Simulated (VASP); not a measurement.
Input of a VASP 6.6.1 run:

The input INCAR:

```
SYSTEM = Ba4Ge3S9Cl2
PREC = Accurate
ENCUT = 520
EDIFF = 1E-8
ISMEAR = -1
SIGMA = 0.02
LREAL = Auto
LASPH = .True.
NELM = 100
ALGO = Normal
ISIF = 2
LWAVE = .False.
LCHARG = .False.
GGA = PE
LEFG = .True.
NBANDS = 174
LUSENCCL = .False.
```

File KPOINTS:

```
Automatic mesh
0
Gamma
  4 4 3
  0 0 0
```

The input POSCAR:

```
Ba4Ge3S9Cl2
1.0
    9.8200000000      0.0000000000      0.0000000000
   -4.9100000000      8.5043694652      0.0000000000
    0.0000000000      0.0000000000     12.0544000000
Ba Ge S Cl
8 6 18 4
Direct
    0.6708672736      0.9238075829      0.0250291460
    0.7470596907      0.6708672736      0.5250291460
    0.0761924171      0.7470596907      0.0250291460
    0.3291327264      0.0761924171      0.5250291460
    0.2529403093      0.3291327264      0.0250291460
    0.9238075829      0.2529403093      0.5250291460
    0.6666666667      0.3333333333      0.2078762816
    0.3333333333      0.6666666667      0.7078762816
    0.8864047132      0.3323166986      0.8574454540
    0.5540880147      0.8864047132      0.3574454540
    0.6676833014      0.5540880147      0.8574454540
    0.1135952868      0.6676833014      0.3574454540
    0.4459119853      0.1135952868      0.8574454540
    0.3323166986      0.4459119853      0.3574454540
    0.9173420862      0.3399802751      0.0374535076
    0.5773618111      0.9173420862      0.5374535076
    0.6600197249      0.5773618111      0.0374535076
    0.0826579138      0.6600197249      0.5374535076
    0.4226381889      0.0826579138      0.0374535076
    0.3399802751      0.4226381889      0.5374535076
    0.7533871465      0.0721967979      0.2681704159
    0.6811903486      0.7533871465      0.7681704159
    0.9278032021      0.6811903486      0.2681704159
    0.2466128535      0.9278032021      0.7681704159
    0.3188096514      0.2466128535      0.2681704159
    0.0721967979      0.3188096514      0.7681704159
    0.6653650992      0.1139071518      0.7938197321
    0.5514579474      0.6653650992      0.2938197321
    0.8860928482      0.5514579474      0.7938197321
    0.3346349008      0.8860928482      0.2938197321
    0.4485420526      0.3346349008      0.7938197321
    0.1139071518      0.4485420526      0.2938197321
    0.3333333333      0.6666666667      0.9677706714
    0.6666666667      0.3333333333      0.4677706714
    0.0000000000      0.0000000000     -0.0081317199
    0.0000000000      0.0000000000      0.4918682801
```

Potentials or basis: VASP PAW PBE potentials, release 64 (Ba_sv, Ge_d, S, Cl).

Run with:

```bash
$ cat potpaw_PBE.64/Ba_sv/POTCAR potpaw_PBE.64/Ge_d/POTCAR potpaw_PBE.64/S/POTCAR potpaw_PBE.64/Cl/POTCAR > POTCAR
$ mpirun -np 1 vasp_std > vasp.out
```

Question: Estimate the band gap on the k mesh.

Answer: 2.53 eV (least direct gap 2.56 eV).

Question: Estimate the pressure.

Answer: 1.4 GPa.

Stress tensor (GPa, compression positive):
```
1.48 0.00 0.00
0.00 1.48 0.00
0.00 0.00 1.38
```

Caveat: without QUAD_EFG the Cq values of the log hold for a quadrupole moment of 1 mb, not for the nuclei; spin-orbit coupling is left out, which moves the levels of the heavy elements. A k mesh can miss the band edges.

Cost: the VASP run behind this (36 atoms in its input) took 6.5 min of wall time on one NVIDIA H100 GPU, with one MPI rank of Intel Xeon Platinum 8481C (Sapphire Rapids). The host and GPU were shared, so the time is rough.
